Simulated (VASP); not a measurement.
The system is CdTe.

```xyz
4
Lattice="-0.0033 3.4254 3.3917 3.2754 3.3950 0.0272 -3.3672 6.8546 -3.3922" Properties=species:S:1:pos:R:3 pbc="T T T"
Cd   -0.0388    6.8049    0.0295
Cd    0.0250    0.0370   -0.1584
Te   -1.7047    5.0550   -1.5973
Te    1.5997    5.1968    1.7596
```

| Item | Value |
| --- | --- |
| Program | VASP 6.6.1 |
| Task | relaxation of cell and atoms |
| Functional | PBE |
| Potentials or basis | VASP PAW PBE potentials, release 64 (Cd, Te) |
| Cutoff | 600 eV |
| k mesh | 4 × 4 × 4 |
| Occupations | gaussian, width 0.1 eV |
| Spin | no spin polarisation |

At the start: pressure -0.9 GPa; volume 38.18 Å³/atom.

Problem. How do energy, volume and symmetry change on relaxing?

Solution. Over 10 steps the energy falls by 47.3 meV/atom and the volume is 36.37 Å³/atom (-4.7 %); space group Cm (No. 8, to 0.05 Å).

Step by step:
```
step  energy change (eV)  largest force (eV/Å)  pressure (GPa)  volume (Å³)
   1              0.0000                0.8048           -0.92       152.71
   2             -0.1128                0.5886           -0.34       147.85
   3             -0.1394                0.4259            0.43       144.19
   4             -0.1737                0.1507            0.20       144.82
   5             -0.1798                0.0621            0.09       145.23
   6             -0.1867                0.0683           -0.06       145.82
   7             -0.1867                0.0712           -0.07       145.84
   8             -0.1879                0.0575            0.02       145.49
   9             -0.1887                0.0385            0.17       144.89
  10             -0.1894                0.0237            0.06       145.47
```

Final structure:
```
CELL_PARAMETERS angstrom
0.00159 3.32019 3.31907
3.32173 3.31917 -0.00007
-3.28764 6.61552 -3.29427
ATOMIC_POSITIONS crystal
Cd 0.50493 0.49039 0.50025
Cd 0.99451 0.00955 0.00029
Te 0.12975 0.11642 0.62456
Te 0.62081 0.63363 0.12491
```

Time and hardware: the PBE cell relaxation behind this (4 atoms in its input) took 16 min on one MPI rank of Intel Xeon 6975P-C. Launch command: `mpirun -np 1 vasp_std > vasp.out`. The host was shared, so the time is rough.
